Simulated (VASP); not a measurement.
# Ir (Fm-3m) in VASP: further runs, part 2 of 2

VASP 6.6.1. The steps go on from the part before.

### Step 4. Relaxation of cell and atoms, PBE0

This run uses another cell than the first one, of 14.06 Å³/atom.

Input file POSCAR:

```
Ir
1.0
    0.0000000000      1.9156000000      1.9156000000
    1.9156000000      0.0000000000      1.9156000000
    1.9156000000      1.9156000000      0.0000000000
Ir
1
Direct
    0.0000000000      0.0000000000      0.0000000000
```

Input file INCAR.step1:

```
ALGO = Normal
EDIFF = 1E-5
ENCUT = 600
GGA = PE
ISMEAR = -1
LASPH = T
LCHARG = F
LREAL = F
LWAVE = T
NBANDS = 10
NELM = 60
PREC = Accurate
SIGMA = 0.05
```

Input file INCAR.step2:

```
AEXX = 0.25
ALGO = Normal
EDIFF = 1E-7
EDIFFG = -0.01
ENCUT = 600
GGA = PE
IBRION = 2
ISIF = 3
ISMEAR = -1
ISTART = 1
LASPH = T
LCHARG = F
LHFCALC = T
LREAL = F
LWAVE = F
NELM = 60
NSW = 60
PREC = Accurate
PRECFOCK = Normal
SIGMA = 0.05
```

Input file KPOINTS:

```
k-points
0
Gamma
  6 6 6
```

Started as:

```sh
> cat potpaw_PBE.64/Ir/POTCAR > POTCAR
> cp INCAR.step1 INCAR
> mpirun -np 1 vasp_std > vasp.out
> cp INCAR.step2 INCAR
> mpirun -np 1 vasp_std > vasp.out
```

Wall time 14 min (1 thread of Intel Xeon 6975P-C (Granite Rapids), shared host); peak memory 0.17 GiB.

The run converged. Its results:

- Free energy: -10.9047 eV
- Relaxed volume: 14.08 Å³/atom
- Relaxed cell: a = 2.711 Å, b = 2.711 Å, c = 2.711 Å, α = 60.00°, β = 60.00°, γ = 60.00°
- Space group after relaxing (to 0.1 Å): Fm-3m (No. 225)
- Energy gained by relaxing: 0.1 meV/atom
- Ionic steps: 3
- Pressure after relaxing: 0.0 GPa
- Band gap on the k mesh: zero (an odd number of electrons rules out a gap without spin polarisation)

Final structure:
```
Ir
1.0
     0.00000    1.91679    1.91679
     1.91679    0.00000    1.91679
     1.91679    1.91679    0.00000
Ir
1
Cartesian
  0.0000 0.0000 0.0000
```

Levels at points of the mesh, in eV from the Fermi level:
```
           k point  band 1  band 2  band 3  band 4  band 5  band 6  band 7  band 8
(0.00, 0.00, 0.00)  -12.06   -4.29   -4.29   -4.29   -1.48   -1.48   16.54   22.39
(0.50, 0.00, 0.00)   -8.87   -4.53   -4.53   -0.60    2.10    2.10    9.46   16.04
(0.50, 0.50, 0.00)   -8.82   -8.10    1.67    2.79    2.79    2.84   12.92   13.85
```

Caveat: the k points lie up to 0.47 Å⁻¹ apart in the final cell, too coarse for converged energies and pressures of a metal; the PAW data sets were made with another functional, which shifts forces and pressure a little; spin-orbit coupling is left out, which moves the levels of the heavy elements.

### Step 5. Single point, PBEsol-based screened hybrid with 25 % exact exchange

This run uses another cell than the first one, of 13.76 Å³/atom.

Input file POSCAR:

```
Ir
1.0
    0.0000000000      1.9017456999      1.9017456999
    1.9017456999      0.0000000000      1.9017456999
    1.9017456999      1.9017456999      0.0000000000
Ir
1
Direct
    0.0000000000      0.0000000000      0.0000000000
```

Input file INCAR.step1:

```
SYSTEM = Ir
PREC = Accurate ; ENCUT = 420
EDIFF = 1E-5 ; ISMEAR = -1
SIGMA = 0.05 ; LREAL = .False.
LASPH = .True. ; NELM = 120
ALGO = Normal ; ISIF = 2
LWAVE = .True. ; LCHARG = .False.
NBANDS = 14 ; GGA = PE
GGA_COMPAT = .False.
```

Input file INCAR.step2:

```
SYSTEM = Ir
PREC = Accurate ; ENCUT = 420
EDIFF = 1E-6 ; ISMEAR = -1
SIGMA = 0.05 ; LREAL = .False.
LASPH = .True. ; NELM = 120
ALGO = Normal ; ISIF = 2
LWAVE = .False. ; LCHARG = .False.
GGA = PS ; LHFCALC = .True.
AEXX = 0.25 ; HFSCREEN = 0.207
PRECFOCK = Normal ; NBANDS = 14
ISTART = 1 ; GGA_COMPAT = .False.
```

Input file KPOINTS:

```
Automatic mesh
0
Gamma
  6 6 6
  0 0 0
```

Potentials or basis: VASP PAW PBE potentials, release 64 (Ir_sv_GW).

Started as:

```sh
> cat potpaw_PBE.64/Ir_sv_GW/POTCAR > POTCAR
> cp INCAR.step1 INCAR
> mpirun -np 1 vasp_std > vasp.out
> cp INCAR.step2 INCAR
> mpirun -np 1 vasp_std > vasp.out
```

OUTCAR:

```text
SYSTEM = Ir
   PREC = Accurate
   ENCUT = 420
   EDIFF = 1E-6
   ISMEAR = -1
   LREAL = .False.
   LASPH = .True.
   NELM = 120
   ISIF = 2
   GGA = PS
   LHFCALC = .True.
   AEXX = 0.25
   HFSCREEN = 0.207
   PRECFOCK = Normal
   ISTART = 1

 ion  position               nearest neighbor table
   1  0.000  0.000  0.000-

  LATTYP: Found a face centered cubic cell.
 ALAT       =     3.8034913998

  Lattice vectors:

 A1 = (   0.0000000000,   1.9017456999,   1.9017456999)
 A2 = (   1.9017456999,   0.0000000000,   1.9017456999)
 A3 = (   1.9017456999,   1.9017456999,   0.0000000000)

Analysis of symmetry for initial positions (statically):
=====================================================================
 Subroutine PRICEL returns:
 Original cell was already a primitive cell.

 Routine SETGRP: Setting up the symmetry group for a
 face centered cubic supercell.

 Subroutine GETGRP returns: Found 48 space group operations
 (whereof 48 operations were pure point group operations)
 out of a pool of 48 trial point group operations.

[... 168 lines left out ...]
      1     -84.5184      2.00000
      2     -39.4901      2.00000
      3     -39.4901      2.00000
      4     -39.4901      2.00000
      5       0.3995      2.00000
      6       8.2335      2.00000
      7       8.2335      2.00000
      8       8.2335      2.00000
      9      11.1998      2.00000
     10      11.1998      2.00000
     11      27.4793      0.00000
     12      33.3747      0.00000
     13      33.3747      0.00000
     14      33.3747      0.00000
[... 241 lines left out ...]
      1     -84.3960      2.00000
      2     -40.3272      2.00000
      3     -40.0313      2.00000
      4     -39.8849      2.00000
      5       4.8236      2.00000
      6       5.6024      2.00000
      7       9.3354      2.00000
      8      11.5256      2.00000
      9      14.8753      0.00000
     10      20.7461      0.00000
     11      22.7253      0.00000
     12      24.7133      0.00000
     13      27.6089      0.00000
     14      39.2675      0.00000

------------------------ aborting loop because EDIFF is reached ----------------------------------------

  FORCE on cell =-STRESS in cart. coord.  units (eV):
  Direction    XX          YY          ZZ          XY          YZ          ZX
  --------------------------------------------------------------------------------------
  -------------------------------------------------------------------------------------
  Total       -0.1211966     -0.1211966     -0.1211966     -0.0000000     -0.0000000     -0.0000000
  in kB      -14.1160659    -14.1160659    -14.1160659     -0.0000000     -0.0000000     -0.0000000
  external PRESSURE =     -14.1160659 kB  Pullay stress =       0.0000000 kB

 VOLUME and BASIS-vectors are now :
 -----------------------------------------------------------------------------
  energy-cutoff  :      420.00
  volume of cell :       13.76
      direct lattice vectors                 reciprocal lattice vectors
     0.000000000  1.901745700  1.901745700    -0.262916330  0.262916330  0.262916330
     1.901745700  0.000000000  1.901745700     0.262916330 -0.262916330  0.262916330
     1.901745700  1.901745700  0.000000000     0.262916330  0.262916330 -0.262916330

 POSITION                                       TOTAL-FORCE (eV/Angst)
 -----------------------------------------------------------------------------------
      0.00000      0.00000      0.00000         0.000000      0.000000      0.000000
 -----------------------------------------------------------------------------------
    total drift:                               -0.000000      0.000000      0.000000

  FREE ENERGIE OF THE ION-ELECTRON SYSTEM (eV)
  ---------------------------------------------------
  free  energy   TOTEN  =       -10.2751884347 eV

  energy  without entropy=      -10.2658538681  energy(sigma->0) =      -10.27052115
```

OSZICAR.step1:

```text
N       E                     dE             d eps       ncg     rms          rms(c)
DAV:   1     0.806003550509E+02    0.80600E+02   -0.10318E+04   500   0.109E+03
DAV:   2    -0.941827156459E+01   -0.90019E+02   -0.87140E+02   580   0.334E+02
DAV:   3    -0.103731165600E+02   -0.95484E+00   -0.95315E+00   490   0.312E+01
DAV:   4    -0.103741482865E+02   -0.10317E-02   -0.10317E-02   526   0.121E+00
DAV:   5    -0.103741498092E+02   -0.15227E-05   -0.15214E-05   420   0.432E-02    0.775E+01
DAV:   6    -0.941294513055E+01    0.96120E+00   -0.12280E+00   478   0.119E+01    0.416E+01
DAV:   7    -0.931564342141E+01    0.97302E-01   -0.43734E-01   478   0.666E+00    0.644E+00
DAV:   8    -0.929838048509E+01    0.17263E-01   -0.61120E-02   460   0.305E+00    0.332E-01
DAV:   9    -0.929834160898E+01    0.38876E-04   -0.57591E-04   478   0.253E-01    0.157E-01
DAV:  10    -0.929828817717E+01    0.53432E-04   -0.85112E-05   484   0.130E-01    0.405E-02
DAV:  11    -0.929828663836E+01    0.15388E-05   -0.43088E-06   230   0.260E-02
   1 F= -.92982866E+01 E0= -.92930608E+01  d E =-.104518E-01
```

Wall time 5.6 min (1 thread of AMD EPYC 7R13 (Zen 3), shared host); peak memory 0.2 GiB.

Results:

```yaml
Free_energy: -10.2752 eV
Pressure: -1.4 GPa
Band_gap_on_the_k_mesh: zero (an odd number of electrons rules out a gap without spin polarisation)
```

Caveat: the k points lie up to 0.48 Å⁻¹ apart, too coarse for converged energies and pressures of a metal; the PAW data sets were made with another functional, which shifts forces and pressure a little; spin-orbit coupling is left out, which moves the levels of the heavy elements.

### Step 6. Overview

| task | level | potentials or basis | spin | cell | k mesh | cutoff (eV) | screening parameter | gap on the mesh (eV) | pressure (GPa) |
| --- | --- | --- | --- | --- | --- | --- | --- | --- | --- |
| single point | PBE0 | VASP PAW PBE potentials, release 64 (Ir) | off | a = 2.706 Å, angles 60.0°, 1 atom | 6 × 6 × 6 | 520 | - | none | 2.2 |
| single point | PBE0 | VASP PAW PBE potentials, release 64 (Ir) | non-collinear, zero start, SOC | a = 2.709 Å, angles 60.0°, 1 atom | 5 × 5 × 5 | 520 | - | - | 7.7 |
| relaxation of cell and atoms | PBE0 | VASP PAW PBE potentials, release 64 (Ir) | off | relaxed from a = 2.709 Å, angles 60.0°, 1 atom | 6 × 6 × 6 | 600 | - | none | 0.0 |
| single point | PBEsol-based screened hybrid with 25 % exact exchange | VASP PAW PBE potentials, release 64 (Ir_sv_GW) | off | a = 2.689 Å, angles 60.0°, 1 atom | 6 × 6 × 6 | 420 | 0.207 1/Å | none | -1.4 |

Alike in all rows: smearing fermi-dirac 0.05 eV.

Caveats: all runs use coarse meshes; the PAW data sets were made with another functional, which shifts forces and pressure a little; spin-orbit coupling is left out, which moves the levels of the heavy elements (at least some runs); a moment this small can come from the mesh or the smearing (at least some runs).

Absolute energies hang on the potentials; compare differences alone.
